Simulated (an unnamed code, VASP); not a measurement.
**One calculation of Tl, two programs**

INCAR

```
SYSTEM = Tl
  PREC = Accurate
  ENCUT = 520
  EDIFF = 1E-6
  ISMEAR = 0
  SIGMA = 0.15
  LREAL = .FALSE.
  LASPH = .TRUE.
  NELM = 80
  ALGO = Fast
  ISIF = 2
  LWAVE = .FALSE.
  LCHARG = .FALSE.
  GGA = PS
  NBANDS = 12
```

KPOINTS

```
Automatic mesh
0
G
  18 18 18
  0 0 0
```

Contents of POSCAR:

```
Tl
1.0
   -1.9410000000      1.9410000000      2.0380500000
    1.9410000000     -1.9410000000      2.0380500000
    1.9410000000      1.9410000000     -2.0380500000
Tl
1
Direct
    0.0000000000      0.0000000000      0.0000000000
```

Input for the unnamed code:

```yaml
crystal:
  lattice:
    - [-1.941, 1.941, 2.03805]
    - [1.941, -1.941, 2.03805]
    - [1.941, 1.941, -2.03805]
  atoms:
    - { symbol: Tl, position: [0.0, 0.0, 0.0] }
basis:
  ecutwfc: 420
kpoints:
  mp_grid: { grid: [18, 18, 18] }
hamiltonian:
  xc: pbesol
scf:
  occupations: { method: gaussian, width: 0.15 }
output:
  forces: true
  stress: true
  eigenvalues: true
```

Change from the starting cell: strain +0.000 along x and y, +0.050 along z, atoms carried along.

Alike in both runs: task single point; functional PBEsol; k mesh 18 × 18 × 18; occupations gaussian, width 0.15 eV; no spin polarisation.

|  | VASP | unnamed code |
| --- | --- | --- |
| version | VASP 6.6.1 | unnamed code |
| potentials or method | VASP PAW PBE potentials, release 64 (Tl_d) | scalar-relativistic, plane waves, PAW |
| plane-wave cutoff (eV) | 520 | 420 |
| valence electrons in the cell | 13 | 13 |

```tsv
	VASP	unnamed code	unnamed code less VASP
gap on the k mesh at the Fermi level (eV)	none	none	-
pressure (GPa)	-2.2	-2.2	+0.05
traceless stress, the component that is largest in VASP (GPa)	-0.29	-0.29	0.000
```

VASP's potentials were made for PBE, not for PBEsol. A gap of «none» marks a metal or a gap that the smearing closes.

Neither program's run includes spin-orbit coupling.

Run times:

- unnamed code: 5.7 s of wall time on 1 thread of an Arm Neoverse V2, started by `dft run input.yaml --threads 1 --pin off --max-ram 2560MiB --backend cpu --events-out ev --progress --plain --runs-dir out`.

Each run was timed once on a shared host, so it is rough. A time includes anything else that the run computed. The unnamed code was a development build. These times show the scale of the cost.
